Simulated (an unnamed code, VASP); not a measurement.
## Yb: VASP beside the unnamed code

```
CELL_PARAMETERS angstrom
-0.28730 2.61179 2.61179
2.32449 0.00000 2.32449
2.61179 2.61179 -0.28730
ATOMIC_POSITIONS crystal
Yb 0.00000 0.00000 0.00000
```

Change from the starting cell: engineering shear strain xz -0.2200, normal strain along z +0.0000.

Alike in both runs: task single point; functional PBE; k mesh 14 × 14 × 14; occupations gaussian, width 0.15 eV; no spin polarisation.

|  | VASP | unnamed code |
| --- | --- | --- |
| version | VASP 6.6.1 | unnamed code |
| potentials or method | VASP PAW PBE potentials, release 64 (Yb) | scalar-relativistic, plane waves, PAW |
| plane-wave cutoff (eV) | 520 | 420 |
| valence electrons in the cell | 24 | 24 |

The unnamed code gave:

```
gap on the k mesh at the Fermi level (eV)                     : none
pressure (GPa)                                                : 0.9
traceless stress, the component that is largest in VASP (GPa) : 5.55
```

Q: Estimate VASP's values.

A: gap on the k mesh at the Fermi level (eV): none; pressure (GPa): 0.7; traceless stress, the component that is largest in VASP (GPa): 5.54.

A gap of «none» marks a metal or a gap that the smearing closes. The functional is the same, so the differences come from potentials, cutoffs and numerics.

Neither program's run includes spin-orbit coupling.

Run times:

|  | VASP | unnamed code |
| --- | --- | --- |
| wall time | not given | 7.1 s |
| run on | 1 core | 2 threads |
| processor | Intel Xeon 8259CL | Arm Neoverse V1 |
| launch command | `mpirun -np 1 vasp_std > vasp.out` | `dft run input.yaml --threads 2 --pin off --max-ram 5120MiB --backend cpu --events-out ev --progress --plain --runs-dir out` |

Each run was timed once on a shared host, so it is rough. A time includes anything else that the run computed. The unnamed code was a development build. These times show the scale of the cost.
